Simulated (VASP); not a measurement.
# NbAs2 (C2/m) in VASP: further runs

Runs on NbAs2. Level: LDA. Tasks: single point.

Everything below comes from runs of VASP 6.6.1. Logs are shortened: lines on timing, memory, paths and dates and some standing lists are left out, and cuts for length are marked.

**1. The cell of the first run**

It takes space group C2/m (No. 12, monoclinic). Conventional cell: a = 9.368 Å, b = 3.396 Å, c = 7.799 Å, α = 90.00°, β = 119.42°, γ = 90.00°. Nb (site symmetry m) has 8 As at 2.66 to 2.74 Å and 3 Nb at 3.04 to 3.40 Å within 3.5 Å. Within 3.6 Å of As (site symmetry m) lie 5 Nb at 2.70 to 2.74 Å and 9 As at 2.98 to 3.51 Å. Within 3.2 Å of As (site symmetry m) lie 3 As at 2.44 to 2.86 Å and 3 Nb at 2.66 to 2.67 Å.

**2. Single point, LDA**

Contents of INCAR:

```
SYSTEM = NbAs2
  PREC = Accurate
  ENCUT = 500
  EDIFF = 1E-6
  ISMEAR = 0
  SIGMA = 0.1
  LREAL = .False.
  LASPH = .True.
  NELM = 120
  ALGO = Normal
  ISIF = 2
  LWAVE = .False.
  LCHARG = .False.
  NBANDS = 32
  GGA_COMPAT = .False.
```

Contents of KPOINTS:

```
Automatic mesh
0
Gamma
  6 6 4
  0 0 0
```

Contents of POSCAR:

```
NbAs2
1.0
    4.6840000000     -1.6980000000      0.0000000000
    4.6840000000      1.6980000000      0.0000000000
   -3.8309299028      0.0000000000      6.7932596800
Nb As
2 4
Direct
    0.1574000000      0.1574000000      0.1965000000
    0.8426000000      0.8426000000      0.8035000000
    0.4059000000      0.4059000000      0.1084000000
    0.5941000000      0.5941000000      0.8916000000
    0.8600000000      0.8600000000      0.4720000000
    0.1400000000      0.1400000000      0.5280000000
```

Potentials or basis: VASP PAW LDA potentials, release 64 (Nb_sv, As).

Run with:

```
$ cat potpaw_LDA.64/Nb_sv/POTCAR potpaw_LDA.64/As/POTCAR > POTCAR
$ mpirun -np 1 vasp_std > vasp.out
```

OUTCAR:

```text
SYSTEM = NbAs2
   PREC = Accurate
   ENCUT = 500
   EDIFF = 1E-6
   ISMEAR = 0
   LREAL = .False.
   LASPH = .True.
   NELM = 120
   ISIF = 2

 ion  position               nearest neighbor table
   1  0.157  0.157  0.197-   5 2.66   5 2.66   6 2.67   3 2.70   3 2.70   3 2.73   4 2.74   4 2.74
                             2 3.04
   2  0.843  0.843  0.803-   6 2.66   6 2.66   5 2.67   4 2.70   4 2.70   4 2.73   3 2.74   3 2.74
                             1 3.04
   3  0.406  0.406  0.108-   1 2.70   1 2.70   1 2.73   2 2.74   2 2.74
   4  0.594  0.594  0.892-   2 2.70   2 2.70   2 2.73   1 2.74   1 2.74
   5  0.860  0.860  0.472-   6 2.44   1 2.66   1 2.66   2 2.67   6 2.86   6 2.86
   6  0.140  0.140  0.528-   5 2.44   2 2.66   2 2.66   1 2.67   5 2.86   5 2.86

  LATTYP: Found a base centered monoclinic cell.
 ALAT       =     9.3680000000
 B/A-ratio  =     0.3625106746
 C/A-ratio  =     0.8325149445
 COS(beta)  =    -0.4912078347

  Lattice vectors:

 A1 = (   4.6840000000,  -1.6980000000,   0.0000000000)
 A2 = (   4.6840000000,   1.6980000000,   0.0000000000)
 A3 = (  -3.8309299028,   0.0000000000,   6.7932596800)

Analysis of symmetry for initial positions (statically):
=====================================================================
 Subroutine PRICEL returns:
 Original cell was already a primitive cell.

 Routine SETGRP: Setting up the symmetry group for a
 base centered monoclinic supercell.

 Subroutine GETGRP returns: Found  4 space group operations
 (whereof  4 operations were pure point group operations)
 out of a pool of  4 trial point group operations.

The static configuration has the point symmetry C_2h.

Analysis of symmetry for dynamics (positions and initial velocities):
=====================================================================
 Subroutine PRICEL returns:
 Original cell was already a primitive cell.

 Routine SETGRP: Setting up the symmetry group for a
 base centered monoclinic supercell.

 Subroutine GETGRP returns: Found  4 space group operations
 (whereof  4 operations were pure point group operations)
 out of a pool of  4 trial point group operations.

The dynamic configuration has the point symmetry C_2h.

 Subroutine INISYM returns: Found  4 space group operations
 (whereof  4 operations are pure point group operations),
 and found     1 'primitive' translations

----------------------------------------------------------------------------------------

                                     Primitive cell

  volume of cell :     108.0595

  direct lattice vectors                    reciprocal lattice vectors
     4.684000000 -1.698000000  0.000000000     0.106746371 -0.294464075  0.060197590
     4.684000000  1.698000000  0.000000000     0.106746371  0.294464075  0.060197590
    -3.830929903  0.000000000  6.793259680     0.000000000  0.000000000  0.147204736

  length of vectors
     4.982274581  4.982274581  7.799000000     0.318947690  0.318947690  0.147204736

  position of ions in fractional coordinates (direct lattice)
     0.157400000  0.157400000  0.196500000
     0.842600000  0.842600000  0.803500000
     0.405900000  0.405900000  0.108400000
     0.594100000  0.594100000  0.891600000
     0.860000000  0.860000000  0.472000000
     0.140000000  0.140000000  0.528000000

  ion indices of the primitive-cell ions
   primitive index   ion index
                 1           1
                 2           2
                 3           3
                 4           4
                 5           5
                 6           6

----------------------------------------------------------------------------------------

 KPOINTS: Automatic mesh

Automatic generation of k-mesh.
 Grid dimensions read from file:
 generate k-points for:    6    6    4

 Generating k-lattice:

  Cartesian coordinates                     Fractional coordinates (reciprocal lattice)
     0.017791062 -0.049077346  0.010032932     0.166666667  0.000000000 -0.000000000
     0.017791062  0.049077346  0.010032932     0.000000000  0.166666667 -0.000000000
     0.000000000  0.000000000  0.036801184     0.000000000  0.000000000  0.250000000

  Length of vectors
     0.053157948  0.053157948  0.036801184

  Shift w.r.t. Gamma in fractional coordinates (k-lattice)
     0.000000000  0.000000000  0.000000000

 Subroutine IBZKPT returns following result:
 ===========================================

 Found     47 irreducible k-points:

 Following reciprocal coordinates:
            Coordinates               Weight
  0.000000  0.000000  0.000000      1.000000
  0.166667  0.000000  0.000000      4.000000
  0.333333  0.000000  0.000000      4.000000
  0.500000  0.000000  0.000000      2.000000
  0.166667  0.166667  0.000000      2.000000
  0.333333  0.166667  0.000000      4.000000
[... 16 lines left out ...]
 -0.333333  0.166667  0.250000      4.000000
 -0.166667  0.166667  0.250000      4.000000
 [... further k-points ...]
   k-points           NKPTS =     47   k-points in BZ     NKDIM =     47   number of bands    NBANDS=     32
   number of dos      NEDOS =    301   number of ions     NIONS =      6
   total plane-waves  NPLWV =  77760
   dimension x,y,z NGX =    36 NGY =   36 NGZ =   60
   dimension x,y,z NGXF=    72 NGYF=   72 NGZF=  120
   ions per type =               2   4
   NGX,Y,Z   is equivalent  to a cutoff of  12.01, 12.01, 12.79 a.u.
   NGXF,Y,Z  is equivalent  to a cutoff of  24.02, 24.02, 25.58 a.u.
 SYSTEM =  NbAs2
   PREC   = accura    normal or accurate (medium, high low for compatibility)
   ISTART =      0    job   : 0-new  1-cont  2-samecut
   ICHARG =      2    charge: 1-file 2-atom 10-const
   ISPIN  =      1    spin polarized calculation?
   LNONCOLLINEAR =      F non collinear calculations
   LSORBIT =      F    spin-orbit coupling
   LASPH  =      T    aspherical Exc in radial PAW
   ENCUT  =  500.0 eV  36.75 Ry    6.06 a.u.   9.08  9.08 14.22*2*pi/ulx,y,z
   NELM   =    120;   NELMIN=  2; NELMDL= -5     # of ELM steps
   EDIFF  = 0.1E-05   stopping-criterion for ELM
   LREAL  =      F    real-space projection
   EDIFFG = 0.1E-04   stopping-criterion for IOM
   NSW    =      0    number of steps for IOM
   IBRION =     -1    ionic relax: 0-MD 1-quasi-New 2-CG
   NFREE  =      0    steps in history (QN), initial steepest desc. (CG)
   ISIF   =      2    stress and relaxation
   ISYM   =      2    0-nonsym 1-usesym 2-fastsym
   POTIM  = 0.5000    time-step for ionic-motion
   TEBEG  =    0.0;   TEEND  =   0.0 temperature during run
   PSTRESS=    0.0 pullay stress
   NELECT =      46.0000    total number of electrons
   NUPDOWN=      -1.0000    fix difference up-down
   EMIN   =  10.00;   EMAX   =-10.00  energy-range for DOS
   EFERMI =   0.00;   METHOD = LEGACY
   ISMEAR =     0;   SIGMA  =   0.10  broadening in eV -4-tet -1-fermi 0-gaus
   EFERMI_NEDOS =   21; number of points for ismear=-14 and -15
   IALGO  =     38    algorithm
   IMIX   =      4    mixing-type and parameters
     AMIX     =   0.40;   BMIX     =  1.00
     AMIX_MAG =   1.60;   BMIX_MAG =  1.00
  volume/ion in A,a.u.               =      18.01       121.54
  Fermi-wavevector in a.u.,A,eV,Ry     =   1.231515  2.327227 20.635006  1.516630
  Thomas-Fermi vector in A             =   2.366322
   LORBIT       =      0    0 simple, 1 ext, 2 COOP (PROOUT), +10 PAW based schemes
   GGA     = CA    functional components
   LHFCALC =     F    Hartree Fock is set to
   AEXX    =    0.0000 exact exchange contribution
   IVDW    =     0    specifies the selected vdW correction
   LEPSILON=     F    determine dielectric tensor
   LRPA    =     F    only Hartree local field effects (RPA)
 non-spin polarized calculation
 Gauss-broadening in eV      SIGMA  =   0.10
  energy-cutoff  :      500.00
  volume of cell :      108.06
 maximum number of plane-waves:      2761
   NGX = 19   NGY = 19   NGZ = 29

 number of electron      46.0000001 magnetization

 Free energy of the ion-electron system (eV)
  ---------------------------------------------------
  ext. energy  EPLUGINS =         0.00000000
  ---------------------------------------------------
  free energy    TOTEN  =       -47.65517544 eV

  energy without entropy =      -47.65072171  energy(sigma->0) =      -47.65294857

 E-fermi :   8.1416     XC(G=0): -11.5498

 val. band max:        8.1249929603   @ k =   0.5000   0.5000   0.2500
 cond. band min:       8.1825614705   @ k =  -0.3333   0.5000   0.2500
 fundamental gap:      0.0575685102
 Fermi energy:         8.1415615797

 k-point     1 :       0.0000    0.0000    0.0000
  band No.  band energies     occupation
      1     -46.4661      2.00000
      2     -46.4369      2.00000
      3     -22.8767      2.00000
      4     -22.7668      2.00000
      5     -22.7315      2.00000
      6     -22.6486      2.00000
[... 24 lines left out ...]
     31      12.8037      0.00000
     32      13.3093      0.00000

 k-point     2 :       0.1667    0.0000    0.0000
  band No.  band energies     occupation
      1     -46.4623      2.00000
      2     -46.4335      2.00000
      3     -22.8647      2.00000
      4     -22.7634      2.00000
      5     -22.7248      2.00000
      6     -22.7055      2.00000
[... 24 lines left out ...]
     31      12.5156      0.00000
     32      13.0427      0.00000
[... 733 lines left out ...]
     31      12.7726      0.00000
     32      13.1679      0.00000

 k-point    24 :      -0.1667    0.1667    0.2500
  band No.  band energies     occupation
      1     -46.4547      2.00000
      2     -46.4267      2.00000
      3     -22.8397      2.00000
      4     -22.8168      2.00000
      5     -22.7721      2.00000
      6     -22.7537      2.00000
[... 24 lines left out ...]
     31      12.7453      0.00000
     32      13.2868      0.00000

 [... further k-points ...]

------------------------ aborting loop because EDIFF is reached ----------------------------------------

  FORCE on cell =-STRESS in cart. coord.  units (eV):
  Direction    XX          YY          ZZ          XY          YZ          ZX
  --------------------------------------------------------------------------------------
  -------------------------------------------------------------------------------------
  Total       -2.9484158     -3.3969170     -3.3053599      0.0000000      0.0000000     -0.0577110
  in kB      -43.7156079    -50.3654521    -49.0079520      0.0000000      0.0000000     -0.8556696
  external PRESSURE =     -47.6963373 kB  Pullay stress =       0.0000000 kB

 VOLUME and BASIS-vectors are now :
 -----------------------------------------------------------------------------
  energy-cutoff  :      500.00
  volume of cell :      108.06
      direct lattice vectors                 reciprocal lattice vectors
     4.684000000 -1.698000000  0.000000000     0.106746371 -0.294464075  0.060197590
     4.684000000  1.698000000  0.000000000     0.106746371  0.294464075  0.060197590
    -3.830929903  0.000000000  6.793259680     0.000000000  0.000000000  0.147204736

 POSITION                                       TOTAL-FORCE (eV/Angst)
 -----------------------------------------------------------------------------------
      0.72175      0.00000      1.33488        -0.021493      0.000000     -0.068507
      4.81532      0.00000      5.45838         0.021493      0.000000      0.068507
      3.38720      0.00000      0.73639         0.095177      0.000000     -0.130365
      2.14987      0.00000      6.05687        -0.095177      0.000000      0.130365
      6.24828      0.00000      3.20642        -0.249269      0.000000     -0.088891
     -0.71121      0.00000      3.58684         0.249269      0.000000      0.088891
 -----------------------------------------------------------------------------------
    total drift:                                0.000000      0.000000     -0.000000

  FREE ENERGIE OF THE ION-ELECTRON SYSTEM (eV)
  ---------------------------------------------------
  free  energy   TOTEN  =       -47.6551754424 eV

  energy  without entropy=      -47.6507217074  energy(sigma->0) =      -47.65294857
```

Run time: 5.6 min. Hardware: 1 thread of Oxide Virtual Turin-like, shared host; peak memory 0.26 GiB.

What came out:

```yaml
Free_energy: -47.6552 eV
Pressure: -4.8 GPa
Largest_force: 0.265 eV/Å
Band_gap_on_the_k_mesh: zero (bands 23 and 24 overlap by 0.08 eV)
```

Forces in eV/Å, atoms in the order of the input:
```
Nb  -0.021  0.000 -0.069
Nb   0.021  0.000  0.069
As   0.095  0.000 -0.130
As  -0.095  0.000  0.130
As  -0.249  0.000 -0.089
As   0.249  0.000  0.089
```

Levels at points of the mesh, in eV from the Fermi level:
```tsv
k point	band 21	band 22	band 23	band 24	band 25	band 26
(0.00, 0.00, 0.00)	-1.05	-0.81	-0.12	0.82	1.23	1.97
(0.50, 0.00, 0.00)	-1.80	-1.38	-0.97	1.51	2.03	2.28
(0.50, 0.50, 0.00)	-0.76	-0.17	-0.07	0.56	0.78	1.91
(0.00, 0.00, 0.50)	-1.25	-0.54	-0.16	0.11	2.11	2.18
(0.50, 0.00, 0.50)	-1.70	-1.31	-0.66	0.54	1.31	1.99
(0.50, 0.50, 0.50)	-0.72	-0.65	0.13	0.57	1.23	1.36
```

Caveat: the cell stands under tension.

(Continued in part 2 of 2.)

The gap in the log of VASP goes by the Fermi energy; the results here count the filled bands.